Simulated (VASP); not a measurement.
# Zr6VCl8 (Fm-3m) in VASP: single point with PBE

Aim: the single point of Zr6VCl8 with PBE.

Everything below comes from runs of VASP 6.6.1. Logs are shortened: lines on timing, memory, paths and dates and some standing lists are left out, and cuts for length are marked.

## (1) The cell of the first run

The structure is cubic, space group Fm-3m (No. 225). The conventional cell has a = 10.745 Å, b = 10.745 Å, c = 10.745 Å, α = 90.00°, β = 90.00°, γ = 90.00°. Within 3.5 Å of Cl (site symmetry -43m) lie 6 Zr at 2.69 Å. Cl (site symmetry 4mm) has 1 V at 2.63 Å and 4 Zr at 2.69 Å within 3.5 Å. Within 3.5 Å of V (site symmetry m-3m) lie 6 Cl at 2.63 Å. Within 3.5 Å of Zr (site symmetry mmm) lie 6 Cl at 2.69 Å.

## (2) Single point, PBE

Contents of INCAR:

```
PREC     = Accurate       # precision mode
ENCUT    = 500            # plane-wave cutoff, eV
EDIFF    = 1E-6           # SCF threshold, eV
ISMEAR   = -1             # smearing method
SIGMA    = 0.1            # smearing width, eV
LREAL    = F              # projectors in reciprocal space
LASPH    = T              # aspherical terms in the spheres
NELM     = 120            # most SCF steps
ALGO     = Normal         # electronic algorithm
ISIF     = 2              # what is computed and relaxed
LWAVE    = F              # write WAVECAR
LCHARG   = T              # write CHGCAR
GGA      = PE             # functional
LELF     = T              # ELF
LVHAR    = T            
NBANDS   = 84             # bands
GGA_COMPAT= F
```

Contents of KPOINTS:

```
Automatic mesh
0
Gamma
  6 6 6
```

Contents of POSCAR:

```
Zr6VCl8
1.0
    0.0000000000      5.3723800000      5.3723800000
    5.3723800000      0.0000000000      5.3723800000
    5.3723800000      5.3723800000      0.0000000000
Cl V Zr
8 1 6
Direct
    0.2500000000      0.2500000000      0.2500000000
    0.7500000000      0.7500000000      0.7500000000
    0.7550000000      0.2450000000      0.2450000000
    0.2450000000      0.7550000000      0.2450000000
    0.2450000000      0.7550000000      0.7550000000
    0.7550000000      0.2450000000      0.7550000000
    0.2450000000      0.2450000000      0.7550000000
    0.7550000000      0.7550000000      0.2450000000
    0.0000000000      0.0000000000      0.0000000000
    0.5000000000      0.0000000000      0.0000000000
    0.5000000000      0.0000000000      0.5000000000
    0.0000000000      0.5000000000      0.5000000000
    0.0000000000      0.5000000000      0.0000000000
    0.5000000000      0.5000000000      0.0000000000
    0.0000000000      0.0000000000      0.5000000000
```

Potentials or basis: VASP PAW PBE potentials, release 64 (Cl, V_sv, Zr_sv).

The run is started by

```bash
$ cat potpaw_PBE.64/Cl/POTCAR potpaw_PBE.64/V_sv/POTCAR potpaw_PBE.64/Zr_sv/POTCAR > POTCAR
$ mpirun -np 1 vasp_std > vasp.out
```

OUTCAR:

```text
PREC = Accurate
   ENCUT = 500
   EDIFF = 1E-6
   ISMEAR = -1
   LREAL = F
   LASPH = T
   NELM = 120
   ISIF = 2
   GGA = PE

 ion  position               nearest neighbor table
   1  0.250  0.250  0.250-  10 2.69  11 2.69  12 2.69  13 2.69  14 2.69  15 2.69
   2  0.750  0.750  0.750-  10 2.69  11 2.69  12 2.69  13 2.69  14 2.69  15 2.69
   3  0.755  0.245  0.245-   9 2.63  11 2.69  13 2.69  14 2.69  15 2.69
   4  0.245  0.755  0.245-   9 2.63  10 2.69  12 2.69  14 2.69  15 2.69
   5  0.245  0.755  0.755-   9 2.63  11 2.69  13 2.69  14 2.69  15 2.69
   6  0.755  0.245  0.755-   9 2.63  10 2.69  12 2.69  14 2.69  15 2.69
   7  0.245  0.245  0.755-   9 2.63  10 2.69  11 2.69  12 2.69  13 2.69
   8  0.755  0.755  0.245-   9 2.63  10 2.69  11 2.69  12 2.69  13 2.69
   9  0.000  0.000  0.000-   3 2.63   4 2.63   5 2.63   6 2.63   7 2.63   8 2.63
  10  0.500  0.000  0.000-   1 2.69   2 2.69   4 2.69   6 2.69   7 2.69   8 2.69  11 3.80  14 3.80
                            11 3.80  15 3.80  13 3.80  14 3.80  13 3.80  15 3.80
  11  0.500  0.000  0.500-   1 2.69   2 2.69   3 2.69   5 2.69   7 2.69   8 2.69  10 3.80  15 3.80
                            10 3.80  14 3.80  12 3.80  14 3.80  12 3.80  15 3.80
  12  0.000  0.500  0.500-   1 2.69   2 2.69   4 2.69   6 2.69   7 2.69   8 2.69  13 3.80  15 3.80
                            13 3.80  14 3.80  11 3.80  15 3.80  11 3.80  14 3.80
  13  0.000  0.500  0.000-   1 2.69   2 2.69   3 2.69   5 2.69   7 2.69   8 2.69  12 3.80  14 3.80
                            12 3.80  15 3.80  10 3.80  15 3.80  10 3.80  14 3.80
  14  0.500  0.500  0.000-   1 2.69   2 2.69   3 2.69   4 2.69   5 2.69   6 2.69  10 3.80  13 3.80
                            11 3.80  12 3.80  10 3.80  11 3.80  12 3.80  13 3.80
  15  0.000  0.000  0.500-   1 2.69   2 2.69   3 2.69   4 2.69   5 2.69   6 2.69  11 3.80  12 3.80
                            10 3.80  13 3.80  12 3.80  13 3.80  10 3.80  11 3.80

  LATTYP: Found a face centered cubic cell.
 ALAT       =    10.7447600000

  Lattice vectors:

 A1 = (   0.0000000000,   5.3723800000,   5.3723800000)
 A2 = (   5.3723800000,   0.0000000000,   5.3723800000)
 A3 = (   5.3723800000,   5.3723800000,   0.0000000000)

Analysis of symmetry for initial positions (statically):
=====================================================================
 Subroutine PRICEL returns:
 Original cell was already a primitive cell.

 Routine SETGRP: Setting up the symmetry group for a
 face centered cubic supercell.

 Subroutine GETGRP returns: Found 48 space group operations
 (whereof 48 operations were pure point group operations)
 out of a pool of 48 trial point group operations.

The static configuration has the point symmetry O_h .

Analysis of symmetry for dynamics (positions and initial velocities):
=====================================================================
 Subroutine PRICEL returns:
 Original cell was already a primitive cell.

 Routine SETGRP: Setting up the symmetry group for a
 face centered cubic supercell.

 Subroutine GETGRP returns: Found 48 space group operations
 (whereof 48 operations were pure point group operations)
 out of a pool of 48 trial point group operations.

The dynamic configuration has the point symmetry O_h .

 Subroutine INISYM returns: Found 48 space group operations
 (whereof 48 operations are pure point group operations),
 and found     1 'primitive' translations

----------------------------------------------------------------------------------------

                                     Primitive cell

  volume of cell :     310.1203

  direct lattice vectors                    reciprocal lattice vectors
     0.000000000  5.372380000  5.372380000    -0.093068621  0.093068621  0.093068621
     5.372380000  0.000000000  5.372380000     0.093068621 -0.093068621  0.093068621
     5.372380000  5.372380000  0.000000000     0.093068621  0.093068621 -0.093068621

  length of vectors
     7.597692658  7.597692658  7.597692658     0.161199581  0.161199581  0.161199581

  position of ions in fractional coordinates (direct lattice)
     0.250000000  0.250000000  0.250000000
     0.750000000  0.750000000  0.750000000
     0.755000000  0.245000000  0.245000000
     0.245000000  0.755000000  0.245000000
     0.245000000  0.755000000  0.755000000
     0.755000000  0.245000000  0.755000000
     0.245000000  0.245000000  0.755000000
     0.755000000  0.755000000  0.245000000
     0.000000000  0.000000000  0.000000000
     0.500000000  0.000000000  0.000000000
[... 41 lines left out ...]

  Shift w.r.t. Gamma in fractional coordinates (k-lattice)
     0.000000000  0.000000000  0.000000000

 Subroutine IBZKPT returns following result:
 ===========================================

 Found     16 irreducible k-points:

 Following reciprocal coordinates:
            Coordinates               Weight
  0.000000  0.000000  0.000000      1.000000
  0.166667  0.000000  0.000000      8.000000
  0.333333  0.000000  0.000000      8.000000
  0.500000  0.000000  0.000000      4.000000
  0.166667  0.166667  0.000000      6.000000
  0.333333  0.166667  0.000000     24.000000
[... 8 lines left out ...]
 -0.333333  0.333333  0.166667     24.000000
 -0.333333  0.500000  0.166667     12.000000
   k-points           NKPTS =     16   k-points in BZ     NKDIM =     16   number of bands    NBANDS=     84
   number of dos      NEDOS =    301   number of ions     NIONS =     15
   total plane-waves  NPLWV = 175616
   dimension x,y,z NGX =    56 NGY =   56 NGZ =   56
   dimension x,y,z NGXF=   112 NGYF=  112 NGZF=  112
   ions per type =               8   1   6
   NGX,Y,Z   is equivalent  to a cutoff of  12.25, 12.25, 12.25 a.u.
   NGXF,Y,Z  is equivalent  to a cutoff of  24.51, 24.51, 24.51 a.u.
 SYSTEM =  unknown system
   PREC   = accura    normal or accurate (medium, high low for compatibility)
   ISTART =      0    job   : 0-new  1-cont  2-samecut
   ICHARG =      2    charge: 1-file 2-atom 10-const
   ISPIN  =      1    spin polarized calculation?
   LNONCOLLINEAR =      F non collinear calculations
   LSORBIT =      F    spin-orbit coupling
   LASPH  =      T    aspherical Exc in radial PAW
   ENCUT  =  500.0 eV  36.75 Ry    6.06 a.u.  13.85 13.85 13.85*2*pi/ulx,y,z
   NELM   =    120;   NELMIN=  2; NELMDL= -5     # of ELM steps
   EDIFF  = 0.1E-05   stopping-criterion for ELM
   LREAL  =      F    real-space projection
   EDIFFG = 0.1E-04   stopping-criterion for IOM
   NSW    =      0    number of steps for IOM
   IBRION =     -1    ionic relax: 0-MD 1-quasi-New 2-CG
   NFREE  =      0    steps in history (QN), initial steepest desc. (CG)
   ISIF   =      2    stress and relaxation
   ISYM   =      2    0-nonsym 1-usesym 2-fastsym
   POTIM  = 0.5000    time-step for ionic-motion
   TEBEG  =    0.0;   TEEND  =   0.0 temperature during run
   PSTRESS=    0.0 pullay stress
   NELECT =     141.0000    total number of electrons
   NUPDOWN=      -1.0000    fix difference up-down
   EMIN   =  10.00;   EMAX   =-10.00  energy-range for DOS
   EFERMI =   0.00;   METHOD = LEGACY
   ISMEAR =    -1;   SIGMA  =   0.10  broadening in eV -4-tet -1-fermi 0-gaus
   EFERMI_NEDOS =   21; number of points for ismear=-14 and -15
   IALGO  =     38    algorithm
   IMIX   =      4    mixing-type and parameters
     AMIX     =   0.40;   BMIX     =  1.00
     AMIX_MAG =   1.60;   BMIX_MAG =  1.00
  volume/ion in A,a.u.               =      20.67       139.52
  Fermi-wavevector in a.u.,A,eV,Ry     =   1.258842  2.378866 21.560916  1.584683
  Thomas-Fermi vector in A             =   2.392431
   LORBIT       =      0    0 simple, 1 ext, 2 COOP (PROOUT), +10 PAW based schemes
   GGA     = PE    functional components
   LHFCALC =     F    Hartree Fock is set to
   AEXX    =    0.0000 exact exchange contribution
   IVDW    =     0    specifies the selected vdW correction
   LEPSILON=     F    determine dielectric tensor
   LRPA    =     F    only Hartree local field effects (RPA)
 non-spin polarized calculation
  energy-cutoff  :      500.00
  volume of cell :      310.12
 maximum number of plane-waves:      7896
   NGX = 27   NGY = 27   NGZ = 27

 number of electron     141.0000010 magnetization

 Free energy of the ion-electron system (eV)
  ---------------------------------------------------
  ext. energy  EPLUGINS =         0.00000000
  ---------------------------------------------------
  free energy    TOTEN  =       -79.26263855 eV

  energy without entropy =      -78.66928224  energy(sigma->0) =      -78.96596039

 E-fermi :   9.0214     XC(G=0): -10.3885

 val. band max:        9.0182727271   @ k =  -0.1667   0.1667   0.0000
 cond. band min:       9.0269640017   @ k =  -0.3333   0.5000   0.1667
 fundamental gap:      0.0086912746
 Fermi energy:         9.0214032654

 k-point     1 :       0.0000    0.0000    0.0000
  band No.  band energies     occupation
      1     -55.6881      2.00000
      2     -41.2200      2.00000
      3     -41.2075      2.00000
      4     -41.2075      2.00000
      5     -41.2075      2.00000
      6     -41.2017      2.00000
[... 1349 lines left out ...]
     81       9.6362      0.00426
     82       9.6462      0.00386
 [bands above 82 left out]

------------------------ aborting loop because EDIFF is reached ----------------------------------------

  FORCE on cell =-STRESS in cart. coord.  units (eV):
  Direction    XX          YY          ZZ          XY          YZ          ZX
  --------------------------------------------------------------------------------------
  -------------------------------------------------------------------------------------
  Total       -9.6491177     -9.6491177     -9.6491177      0.0000000      0.0000000      0.0000000
  in kB      -49.8503280    -49.8503280    -49.8503280      0.0000000      0.0000000      0.0000000
  external PRESSURE =     -49.8503280 kB  Pullay stress =       0.0000000 kB

 VOLUME and BASIS-vectors are now :
 -----------------------------------------------------------------------------
  energy-cutoff  :      500.00
  volume of cell :      310.12
      direct lattice vectors                 reciprocal lattice vectors
     0.000000000  5.372380000  5.372380000    -0.093068621  0.093068621  0.093068621
     5.372380000  0.000000000  5.372380000     0.093068621 -0.093068621  0.093068621
     5.372380000  5.372380000  0.000000000     0.093068621  0.093068621 -0.093068621

 POSITION                                       TOTAL-FORCE (eV/Angst)
 -----------------------------------------------------------------------------------
      2.68619      2.68619      2.68619         0.000000     -0.000000      0.000000
      8.05857      8.05857      8.05857         0.000000      0.000000     -0.000000
      2.63247      5.37238      5.37238        -0.007230      0.000000      0.000000
      5.37238      2.63247      5.37238        -0.000000     -0.007230      0.000000
      8.11229      5.37238      5.37238         0.007230      0.000000      0.000000
      5.37238      8.11229      5.37238        -0.000000      0.007230      0.000000
      5.37238      5.37238      2.63247        -0.000000      0.000000     -0.007230
      5.37238      5.37238      8.11229        -0.000000      0.000000      0.007230
      0.00000      0.00000      0.00000        -0.000000      0.000000      0.000000
      0.00000      2.68619      2.68619        -0.000000      0.000000      0.000000
      2.68619      5.37238      2.68619        -0.000000      0.000000      0.000000
      5.37238      2.68619      2.68619        -0.000000      0.000000      0.000000
      2.68619      0.00000      2.68619        -0.000000      0.000000     -0.000000
      2.68619      2.68619      5.37238        -0.000000      0.000000      0.000000
      2.68619      2.68619      0.00000        -0.000000      0.000000     -0.000000
 -----------------------------------------------------------------------------------
    total drift:                                0.000000      0.000000      0.000000

  FREE ENERGIE OF THE ION-ELECTRON SYSTEM (eV)
  ---------------------------------------------------
  free  energy   TOTEN  =       -79.2626385465 eV

  energy  without entropy=      -78.6692822432  energy(sigma->0) =      -78.96596039
```

It took 21 min on 1 thread of AMD EPYC 7R13, shared host; peak memory 0.61 GiB.

Results:

* Free energy: -79.2626 eV
* Pressure: -5.0 GPa
* Largest force: 0.007 eV/Å
* Band gap on the k mesh: zero (an odd number of electrons rules out a gap without spin polarisation)

Forces in eV/Å, atoms in the order of the input:
```
Cl   0.000  0.000  0.000
Cl   0.000  0.000  0.000
Cl  -0.007  0.000  0.000
Cl   0.000 -0.007  0.000
Cl   0.007  0.000  0.000
Cl   0.000  0.007  0.000
Cl   0.000  0.000 -0.007
Cl   0.000  0.000  0.007
V    0.000  0.000  0.000
Zr   0.000  0.000  0.000
Zr   0.000  0.000  0.000
Zr   0.000  0.000  0.000
Zr   0.000  0.000  0.000
Zr   0.000  0.000  0.000
Zr   0.000  0.000  0.000
```

Caveat: the cell stands under tension; an odd number of electrons without spin polarisation forces a metal; a magnetic or distorted state may lie lower; the run has no spin polarisation; semilocal functionals often make such compounds metallic where correlation or magnetic order opens a gap, which also shifts bond lengths. With open d or f shells a metallic result of PBE can be an artefact of self-interaction; +U or a hybrid may open a gap.
